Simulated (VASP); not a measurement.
A run of VASP 6.6.1 is set up as follows.

POSCAR

```
RbBr
1.0
    4.1279266595      0.0000000000      0.0000000000
    0.0000000000      4.1279266595      0.0000000000
    0.0000000000      0.0000000000      4.1279266595
Rb Br
1 1
Direct
    0.0000000000      0.0000000000      0.0000000000
    0.5000000000      0.5000000000      0.5000000000
```

Contents of INCAR.step1:

```
  PREC = Accurate
  ENCUT = 500
  EDIFF = 1E-8
  ISMEAR = 0
  SIGMA = 0.01
  LREAL = False
  LASPH = True
  NELM = 100
  ALGO = Normal
  LWAVE = True
  LCHARG = False
  GGA = PE
```

File INCAR.step2:

```
  PREC = Accurate
  ENCUT = 500
  EDIFF = 1E-8
  ISMEAR = 0
  SIGMA = 0.01
  LREAL = False
  LASPH = True
  NELM = 1
  ALGO = Exact
  LWAVE = True
  LCHARG = False
  GGA = PE
  NBANDS = 101
  LOPTICS = True
  ISTART = 1
```

File INCAR.step3:

```
  PREC = Accurate
  ENCUT = 500
  EDIFF = 1E-8
  ISMEAR = 0
  SIGMA = 0.01
  LREAL = False
  LASPH = True
  ALGO = EVGW0
  LWAVE = False
  LCHARG = False
  GGA = PE
  NELMGW = 1
  NBANDS = 101
  ENCUTGW = 150.0
  NOMEGA = 48
  PRECFOCK = Fast
  ISTART = 1
  NBANDSGW = 16
```

KPOINTS

```
Automatic mesh
0
Gamma
  4 4 4
```

Potentials or basis: VASP PAW PBE potentials, release 64 (Rb_sv_GW, Br_GW).

The run is started by

```console
$ cat potpaw_PBE.64/Rb_sv_GW/POTCAR potpaw_PBE.64/Br_GW/POTCAR > POTCAR
$ cp INCAR.step1 INCAR
$ mpirun -np 1 vasp_std > vasp.out
$ cp INCAR.step2 INCAR
$ mpirun -np 1 vasp_std > vasp.out
$ cp INCAR.step3 INCAR
$ mpirun -np 1 vasp_std > vasp.out
```

(1) Estimate the quasiparticle gap.

(2) What does it give for the least direct quasiparticle gap?

(3) Predict the band gap on the k mesh, mean-field level.

Results:

(1) 6.32 eV.

(2) 6.49 eV.

(3) 4.07 eV, indirect (least direct gap 4.22 eV).

Caveat: bands, screening cutoff and mesh are small and nothing is extrapolated, so the quasiparticle values aren't converged.

The VASP run behind this (2 atoms in its input) took 10 min (wall time) on one MPI rank of AMD EPYC 7R13. The host was shared, so the time is rough.
